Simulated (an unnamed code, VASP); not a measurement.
## Ba2CuTeO6 in VASP and in the unnamed code

Contents of POSCAR:

```
Ba2CuTeO6
1.0
   -5.5249720000      0.0000000000      0.0000000000
   -2.8543130000      5.1174160000      0.0000000000
    0.0000000000      0.0000000000    -12.4370080000
Cu O Te Ba
1 6 1 2
Direct
    0.1740030000      0.2577110000      0.7759030000
    0.9773130000      0.1226110000      0.6846680000
    0.8417440000      0.4032950000      0.8691130000
    0.3068660000      0.4312960000      0.8774520000
    0.4734810000      0.1326730000      0.6629300000
    0.9325510000      0.6854480000      0.6569350000
    0.3798930000      0.8617740000      0.8897320000
    0.5372930000      0.5330420000      0.9623000000
    0.4757670000      0.6511030000      0.6779590000
    0.8536660000      0.9169920000      0.8660750000
```

File INCAR.step1:

```
PREC = Accurate ; ENCUT = 520
ISMEAR = -1 ; SIGMA = 0.1
LREAL = F ; LASPH = T
NELM = 150 ; LMAXMIX = 4
LDAU = T ; LDAUTYPE = 2
LDAUL = 2 -1 -1 -1 ; LDAUU = 1.94 0 0 0
LDAUJ = 0 0 0 0 ; NBANDS = 48
GGA = PE ; ALGO = Normal
EDIFF = 1E-4 ; LWAVE = T
LCHARG = F
```

File INCAR.step2:

```
PREC = Accurate ; ENCUT = 520
EDIFF = 1E-6 ; ISMEAR = -1
SIGMA = 0.1 ; LREAL = F
LASPH = T ; NELM = 150
ALGO = Normal ; ISIF = 2
LWAVE = F ; LCHARG = T
LMAXMIX = 4 ; LDAU = T
LDAUTYPE = 2 ; LDAUL = 2 -1 -1 -1
LDAUU = 1.94 0 0 0 ; LDAUJ = 0 0 0 0
LDAUPRINT = 1 ; METAGGA = R2SCAN
LMIXTAU = T ; LELF = T
LVHAR = T ; NBANDS = 48
ISTART = 1
```

The input KPOINTS:

```
regular mesh
0
Gamma
  4 4 1
```

Input for the unnamed code:

```yaml
crystal:
  lattice:
    - [5.524972, 0.0, 0.0]
    - [2.854313, -5.117416, 0.0]
    - [0.0, 0.0, 12.437008]
  atoms:
    - { symbol: Cu, position: [0.825997, 0.742289, 0.224097] }
    - { symbol: O, position: [0.022687, 0.877389, 0.315332] }
    - { symbol: O, position: [0.158256, 0.596705, 0.130887] }
    - { symbol: O, position: [0.693134, 0.568704, 0.122548] }
    - { symbol: O, position: [0.526519, 0.867327, 0.33707] }
    - { symbol: Te, position: [0.462707, 0.466958, 0.0377] }
    - { symbol: O, position: [0.067449, 0.314552, 0.343065] }
    - { symbol: O, position: [0.620107, 0.138226, 0.110268] }
    - { symbol: Ba, position: [0.524233, 0.348897, 0.322041] }
    - { symbol: Ba, position: [0.146334, 0.083008, 0.133925] }
kpoints:
  mp_grid: { grid: [4, 4, 1], shift: [0.0, 0.0, 0.0] }
magnetization:
  spin_polarized: false
scf:
  occupations: { method: fermi_dirac }
  lower_state_search: "off"
  max_iter: 200
hamiltonian:
  pseudopotentials: { kind: paw }
  xc: r2scan
  hubbard:
    projectors: all-electron-ortho-atomic
    sites: [{ species: Cu, l: d, u_eff: 1.94 }]
basis:
  ecutwfc: 500
  fft_grid_basis: typed
output:
  forces: true
  stress: true
  eigenvalues: true
  populations: true
  elf: true
  write_potential: true
  volumetric_format: npy
  dos:
    e_range: [-12, 8]
    de: 0.05
    projected: { site_lists: { Ba: [Ba], Cu: [Cu], O: [O], Te: [Te] } }
    method: { smearing: { sigma: 0.1, scheme: gaussian } }
checkpoint:
  read: saved_state
```

Alike in both runs: task single point; functional r2SCAN; k mesh 4 × 4 × 1; no spin polarisation; Hubbard terms Cu d U = 1.94 eV.

```csv
,VASP,unnamed code
version,VASP 6.6.1,unnamed code
potentials or method,"VASP PAW PBE potentials, release 64 (Cu, O, Te, Ba_sv), cutoff 520 eV",PAW plane waves
occupations,"fermi-dirac, width 0.1 eV",fermi-dirac
valence electrons in the cell,73,91
```

```csv
,VASP,unnamed code,unnamed code less VASP
rms of the force components (eV/Å),1.213,1.220,+0.0071
```

VASP's potentials were made for PBE, not for r2SCAN. The programs project onto different local orbitals, so the same U acts differently, and such runs can settle in different states. VASP's potentials hold 73 valence electrons a cell and the unnamed code's 91, so a difference there can come from the potentials and not from the codes. The unnamed code's warnings: filled band counts differ across k points, xc potential rough in thin density.

Spin-orbit coupling is off throughout.
